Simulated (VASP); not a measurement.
# V2MoS6 (P-31m) in VASP: single point with PBE

Aim: the single point of V2MoS6 with PBE.

Program: VASP 6.6.1. These are calculated values, not measurements. Logs are shortened: lines on timing, memory, paths and dates and some standing lists are left out, and cuts for length are marked.

**1. The cell of the first run**

Symmetry: P-31m, No. 162, trigonal system. The conventional cell has a = 5.514 Å, b = 5.514 Å, c = 6.889 Å, α = 90.00°, β = 90.00°, γ = 120.00°. Within 3.2 Å of V (site symmetry 32) lie 6 S at 2.36 Å and 3 V at 3.18 Å and 3 Mo at 3.18 Å. Within 3.2 Å of Mo (site symmetry -3m) lie 6 S at 2.41 Å and 6 V at 3.18 Å. Within 3.3 Å of S (site symmetry m) lie 2 V at 2.36 Å and 1 Mo at 2.41 Å and 6 S at 3.14 to 3.27 Å.

**2. Single point, PBE**

INCAR reads:

```
SYSTEM = V2MoS6
  PREC = Accurate
  ENCUT = 520
  EDIFF = 1E-7
  ISMEAR = 0
  SIGMA = 0.1
  LREAL = .FALSE.
  LASPH = .TRUE.
  NELM = 100
  ALGO = Normal
  ISIF = 2
  LWAVE = .FALSE.
  LCHARG = .FALSE.
  GGA = PE
  NBANDS = 48
```

KPOINTS reads:

```
Automatic mesh
0
G
  12 12 6
  0 0 0
```

POSCAR reads:

```
V2MoS6
1.0
    5.5136414672      0.0000000000      0.0000000000
   -2.7568207336      4.7749535780      0.0000000000
    0.0000000000      0.0000000000      6.8893487765
V Mo S
2 1 6
Direct
    0.3333333333      0.6666666667      0.0000000000
    0.6666666667      0.3333333333      0.0000000000
    0.0000000000      0.0000000000      0.0000000000
    0.6580065762      0.0000000000      0.7813653405
    0.3419934238      0.3419934238      0.7813653405
    0.0000000000      0.6580065762      0.7813653405
    0.3419934238      0.0000000000      0.2186346595
    0.0000000000      0.3419934238      0.2186346595
    0.6580065762      0.6580065762      0.2186346595
```

Potentials or basis: VASP PAW PBE potentials, release 64 (V_sv, Mo_sv, S).

Run with:

```bash
cat potpaw_PBE.64/V_sv/POTCAR potpaw_PBE.64/Mo_sv/POTCAR potpaw_PBE.64/S/POTCAR > POTCAR
mpirun -np 1 vasp_std > vasp.out
```

OUTCAR:

```text
SYSTEM = V2MoS6
   PREC = Accurate
   ENCUT = 520
   EDIFF = 1E-7
   ISMEAR = 0
   LREAL = .FALSE.
   LASPH = .TRUE.
   NELM = 100
   ISIF = 2
   GGA = PE

 ion  position               nearest neighbor table
   1  0.333  0.667  0.000-   6 2.36   7 2.36   8 2.36   4 2.36   9 2.36   5 2.36   3 3.18   3 3.18
                             3 3.18
   2  0.667  0.333  0.000-   8 2.36   4 2.36   6 2.36   7 2.36   5 2.36   9 2.36   3 3.18   3 3.18
                             3 3.18
   3  0.000  0.000  0.000-   4 2.41   7 2.41   6 2.41   5 2.41   8 2.41   9 2.41   1 3.18   2 3.18
                             2 3.18   1 3.18   2 3.18   1 3.18
   4  0.658  0.000  0.781-   2 2.36   1 2.36   3 2.41
   5  0.342  0.342  0.781-   2 2.36   1 2.36   3 2.41
   6  0.000  0.658  0.781-   1 2.36   2 2.36   3 2.41
   7  0.342  0.000  0.219-   1 2.36   2 2.36   3 2.41
   8  0.000  0.342  0.219-   2 2.36   1 2.36   3 2.41
   9  0.658  0.658  0.219-   1 2.36   2 2.36   3 2.41

  LATTYP: Found a hexagonal cell.
 ALAT       =     5.5136414672
 C/A-ratio  =     1.2495097509

  Lattice vectors:

 A1 = (   5.5136414672,   0.0000000000,   0.0000000000)
 A2 = (  -2.7568207336,   4.7749535780,   0.0000000000)
 A3 = (   0.0000000000,   0.0000000000,   6.8893487765)

Analysis of symmetry for initial positions (statically):
=====================================================================
 Subroutine PRICEL returns:
 Original cell was already a primitive cell.

 Routine SETGRP: Setting up the symmetry group for a
 hexagonal supercell.

 Subroutine GETGRP returns: Found 12 space group operations
 (whereof 12 operations were pure point group operations)
 out of a pool of 24 trial point group operations.

The static configuration has the point symmetry D_3d.

Analysis of symmetry for dynamics (positions and initial velocities):
=====================================================================
 Subroutine PRICEL returns:
 Original cell was already a primitive cell.

 Routine SETGRP: Setting up the symmetry group for a
 hexagonal supercell.

 Subroutine GETGRP returns: Found 12 space group operations
 (whereof 12 operations were pure point group operations)
 out of a pool of 24 trial point group operations.

[... 117 lines left out ...]
   NSW    =      0    number of steps for IOM
   IBRION =     -1    ionic relax: 0-MD 1-quasi-New 2-CG
   NFREE  =      0    steps in history (QN), initial steepest desc. (CG)
   ISIF   =      2    stress and relaxation
   ISYM   =      2    0-nonsym 1-usesym 2-fastsym
   POTIM  = 0.5000    time-step for ionic-motion
   TEBEG  =    0.0;   TEEND  =   0.0 temperature during run
   PSTRESS=    0.0 pullay stress
   NELECT =      76.0000    total number of electrons
   NUPDOWN=      -1.0000    fix difference up-down
   EMIN   =  10.00;   EMAX   =-10.00  energy-range for DOS
   EFERMI =   0.00;   METHOD = LEGACY
   ISMEAR =     0;   SIGMA  =   0.10  broadening in eV -4-tet -1-fermi 0-gaus
   EFERMI_NEDOS =   21; number of points for ismear=-14 and -15
   IALGO  =     38    algorithm
   IMIX   =      4    mixing-type and parameters
     AMIX     =   0.40;   BMIX     =  1.00
     AMIX_MAG =   1.60;   BMIX_MAG =  1.00
  volume/ion in A,a.u.               =      20.15       136.00
  Fermi-wavevector in a.u.,A,eV,Ry     =   1.225041  2.314992 20.418621  1.500726
  Thomas-Fermi vector in A             =   2.360094
   LORBIT       =      0    0 simple, 1 ext, 2 COOP (PROOUT), +10 PAW based schemes
   GGA     = PE    functional components
   LHFCALC =     F    Hartree Fock is set to
   AEXX    =    0.0000 exact exchange contribution
   IVDW    =     0    specifies the selected vdW correction
   LEPSILON=     F    determine dielectric tensor
   LRPA    =     F    only Hartree local field effects (RPA)
 non-spin polarized calculation
 Gauss-broadening in eV      SIGMA  =   0.10
  energy-cutoff  :      520.00
  volume of cell :      181.38
 maximum number of plane-waves:      4916
 NGX is ok and might be reduce to    42
   NGX = 21   NGY = 21   NGZ = 25

 number of electron      76.0000000 magnetization

 Free energy of the ion-electron system (eV)
  ---------------------------------------------------
  ext. energy  EPLUGINS =         0.00000000
  ---------------------------------------------------
  free energy    TOTEN  =       -60.74408022 eV

  energy without entropy =      -60.71800035  energy(sigma->0) =      -60.73104029

 E-fermi :   5.0784     XC(G=0):  -9.6743

 val. band max:        5.0749124710   @ k =   0.2500   0.1667   0.0000
 cond. band min:       5.0838988212   @ k =   0.0833   0.0833   0.5000
 fundamental gap:      0.0089863501
 Fermi energy:         5.0783931575

 k-point     1 :       0.0000    0.0000    0.0000
  band No.  band energies     occupation
      1     -59.6689      2.00000
      2     -59.6576      2.00000
      3     -56.3341      2.00000
      4     -33.6146      2.00000
      5     -33.6146      2.00000
      6     -33.5500      2.00000
[... 1213 lines left out ...]
     47       7.8310      0.00000
     48       7.9365      0.00000

 [... further k-points ...]

------------------------ aborting loop because EDIFF is reached ----------------------------------------

  FORCE on cell =-STRESS in cart. coord.  units (eV):
  Direction    XX          YY          ZZ          XY          YZ          ZX
  --------------------------------------------------------------------------------------
  -------------------------------------------------------------------------------------
  Total       -0.0903032     -0.0903032     -0.0829491      0.0000000      0.0000000      0.0000000
  in kB       -0.7976782     -0.7976782     -0.7327176      0.0000000      0.0000000      0.0000000
  external PRESSURE =      -0.7760247 kB  Pullay stress =       0.0000000 kB

 VOLUME and BASIS-vectors are now :
 -----------------------------------------------------------------------------
  energy-cutoff  :      520.00
  volume of cell :      181.38
      direct lattice vectors                 reciprocal lattice vectors
     5.513641467  0.000000000  0.000000000     0.181368340  0.104713060  0.000000000
    -2.756820734  4.774953578  0.000000000     0.000000000  0.209426120  0.000000000
     0.000000000  0.000000000  6.889348777     0.000000000  0.000000000  0.145151600

 POSITION                                       TOTAL-FORCE (eV/Angst)
 -----------------------------------------------------------------------------------
     -0.00000      3.18330      0.00000        -0.000000      0.000000     -0.000000
      2.75682      1.59165      0.00000        -0.000000      0.000000      0.000000
      0.00000      0.00000      0.00000        -0.000000      0.000000      0.000000
      3.62801      0.00000      5.38310         0.002869      0.000000      0.003343
      0.94281      1.63300      5.38310        -0.001435     -0.002485      0.003343
     -1.81401      3.14195      5.38310        -0.001435      0.002485      0.003343
      1.88563      0.00000      1.50625        -0.002869     -0.000000     -0.003343
     -0.94281      1.63300      1.50625         0.001435     -0.002485     -0.003343
      1.81401      3.14195      1.50625         0.001435      0.002485     -0.003343
 -----------------------------------------------------------------------------------
    total drift:                               -0.000000      0.000000      0.000000

  FREE ENERGIE OF THE ION-ELECTRON SYSTEM (eV)
  ---------------------------------------------------
  free  energy   TOTEN  =       -60.7440802227 eV

  energy  without entropy=      -60.7180003529  energy(sigma->0) =      -60.73104029
```

stdout:

```text
POSCAR found type information on POSCAR V MoS
 POSCAR found :  3 types and       9 ions
 scaLAPACK will be used
 LDA part: xc-table for (Slater+PW92), standard interpolation
 POSCAR, INCAR and KPOINTS ok, starting setup
 FFT: planning ... GRIDC
 FFT: planning ... GRID_SOFT
 FFT: planning ... GRID
 WAVECAR not read
 entering main loop
```

It took 32 min on 1 thread of Intel Xeon 8259CL, shared host; peak memory 0.78 GiB.

Results:

| Quantity | Value |
| --- | --- |
| Free energy | -60.7441 eV |
| Pressure | -0.1 GPa |
| Largest force | 0.004 eV/Å |
| Band gap on the k mesh | zero (bands 38 and 39 overlap by 1.41 eV) |

Forces on the atoms (eV/Å):
```
V    0.000  0.000  0.000
V    0.000  0.000  0.000
Mo   0.000  0.000  0.000
S    0.003  0.000  0.003
S   -0.001 -0.002  0.003
S   -0.001  0.002  0.003
S   -0.003  0.000 -0.003
S    0.001 -0.002 -0.003
S    0.001  0.002 -0.003
```

Caveat: this functional lacks dispersion, which binds layers or chains, so the pressure and a relaxed spacing across them are unreliable; the run has no spin polarisation. With open d or f shells a metallic result of PBE can be an artefact of self-interaction; +U or a hybrid may open a gap.
